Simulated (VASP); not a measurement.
Set up this calculation in VASP 6.6.1, as the native input.

- Task: single point
- Functional: r2SCAN
- Potentials or basis: VASP PAW PBE potentials, release 64 (Ba_sv, Zn, P, F)
- Cutoff: 520 eV
- k mesh: 4 × 4 × 2
- Occupations: fermi-dirac, width 0.0611 eV
- Spin: no spin polarisation
- Dipole correction: no
- Further INCAR settings: ALGO = Normal; EDIFF = 1e-07; NBANDS = 44

Crystal: BaZnPF.

```xyz
8
Lattice="4.2308 0.0489 -0.0690 0.0489 4.2810 0.0054 -0.1570 0.0122 9.6139" Properties=species:S:1:pos:R:3 pbc="T T T"
Ba    1.0572    1.1687    3.1730
Ba    3.2514    3.1981    6.4373
Zn    1.3009    3.2742    0.0467
Zn    3.2960    0.9337   -0.0294
P     3.1223    3.3795    1.4243
P     0.9679    1.3550    8.1603
F     1.0124    3.3131    5.0084
F     3.1378    0.9916    4.7484
```

These files were run (other wordings do the same):

POSCAR

```
BaZnPF
1.0
    4.2307775100      0.0488762500     -0.0689982500
    0.0488762500      4.2809700000      0.0053555800
   -0.1570003900      0.0121867000      9.6139213600
Ba Zn P F
2 2 2 2
Direct
    0.2590900000      0.2690940000      0.3317540000
    0.7850470000      0.7361720000      0.6748050000
    0.2989410000      0.7613850000      0.0065750000
    0.7767350000      0.2092320000      0.0024020000
    0.7346580000      0.7805990000      0.1529850000
    0.2567390000      0.3111760000      0.8504650000
    0.2497930000      0.7695800000      0.5223170000
    0.7576190000      0.2215570000      0.4992250000
```

INCAR.step1

```
PREC = Accurate
ENCUT = 520
ISMEAR = -1
SIGMA = 0.0611
LREAL = False
LASPH = True
NELM = 100
NBANDS = 44
GGA = PE
ALGO = Normal
EDIFF = 1E-4
LWAVE = True
LCHARG = False
```

INCAR.step2

```
PREC = Accurate
ENCUT = 520
EDIFF = 1E-7
ISMEAR = -1
SIGMA = 0.0611
LREAL = False
LASPH = True
NELM = 100
ALGO = Normal
ISIF = 2
LWAVE = False
LCHARG = False
METAGGA = R2SCAN
LMIXTAU = True
NBANDS = 44
ISTART = 1
```

KPOINTS

```
regular mesh
0
Gamma
  4 4 2
```

Potentials or basis: VASP PAW PBE potentials, release 64 (Ba_sv, Zn, P, F).

Run with:

```sh
$ cat potpaw_PBE.64/Ba_sv/POTCAR potpaw_PBE.64/Zn/POTCAR potpaw_PBE.64/P/POTCAR potpaw_PBE.64/F/POTCAR > POTCAR
$ cp INCAR.step1 INCAR
$ mpirun -np 1 vasp_std > vasp.out
$ cp INCAR.step2 INCAR
$ mpirun -np 1 vasp_std > vasp.out
```

It gave:

* Pressure: -2.0 GPa
* Largest force: 1.399 eV/Å
* Band gap on the k mesh: 1.02 eV

Caveat: the PAW data sets were made with another functional, which shifts forces and pressure a little; spin-orbit coupling is left out, which moves the levels of the heavy elements.

Wall time 5.5 min on 1 thread of Intel(R) Xeon(R) Platinum 8559C (Emerald Rapids) (shared host), peak memory 0.37 GiB.
